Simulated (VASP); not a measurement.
Here is a VASP 6.6.1 calculation.

Contents of INCAR:

```
SYSTEM = LiTaO3
GGA = RE
ISMEAR = 0
SIGMA = 0.03
LWAVE = .FALSE.
LCHARG = .FALSE.
ISIF = 2
PREC = Accurate
LASPH = .TRUE.
LREAL = Auto
ALGO = Normal
EDIFF = 1E-6
NELM = 120
GGA_COMPAT = .FALSE.
ENCUT = 650
EFERMI = MIDGAP
KPAR = 8
NBANDS = 50
ROPT = -0.00025 -0.00025 -0.00025
ADDGRID = .FALSE.
```

Contents of KPOINTS:

```
Automatic mesh
0
Gamma
  5 5 5
  0 0 0
```

POSCAR

```
LiTaO3
1.0
    2.5770000000      1.4878316437      4.6402766666
   -2.5770000000      1.4878316437      4.6402766666
    0.0000000000     -2.9756632874      4.6402766666
Ta O Li
2 6 2
Direct
    0.4991000000      0.4991000000      0.4991000000
    0.9991000000      0.9991000000      0.9991000000
    0.1363000000      0.7735700000      0.3807300000
    0.7735700000      0.3807300000      0.1363000000
    0.3807300000      0.1363000000      0.7735700000
    0.8807300000      0.2735700000      0.6363000000
    0.6363000000      0.8807300000      0.2735700000
    0.2735700000      0.6363000000      0.8807300000
    0.2192000000      0.2192000000      0.2192000000
    0.7250042500      0.7250042500      0.7250042500
```

Potentials or basis: VASP PAW PBE potentials, release 64 (Ta_pv, O, Li_sv).

Run with:

```sh
$ cat potpaw_PBE.64/Ta_pv/POTCAR potpaw_PBE.64/O/POTCAR potpaw_PBE.64/Li_sv/POTCAR > POTCAR
$ mpirun -np 8 vasp_std > vasp.out
```

(1) Predict the pressure.

(2) Estimate the band gap on the k mesh.

(3) What does it give for the largest force?

Answers

(1) 6.5 GPa.

(2) 3.83 eV (least direct gap 3.86 eV).

(3) 0.389 eV/Å.

Caveat: the cell differs from its parent crystal (last atom moved by 0.08 Å along z, cell strained by +1.0% along z); the cell stands under pressure; the PAW data sets were made with another functional, which shifts forces and pressure a little; spin-orbit coupling is left out, which moves the levels of the heavy elements; an odd mesh through Γ misses points on the zone boundary, where band edges can lie.

Run time: the revPBE single point behind this (10 atoms in its input) needed 2.3 min on 8 MPI ranks of Intel Xeon Platinum 8259CL (Skylake/Cascade Lake). The host was shared with other jobs.
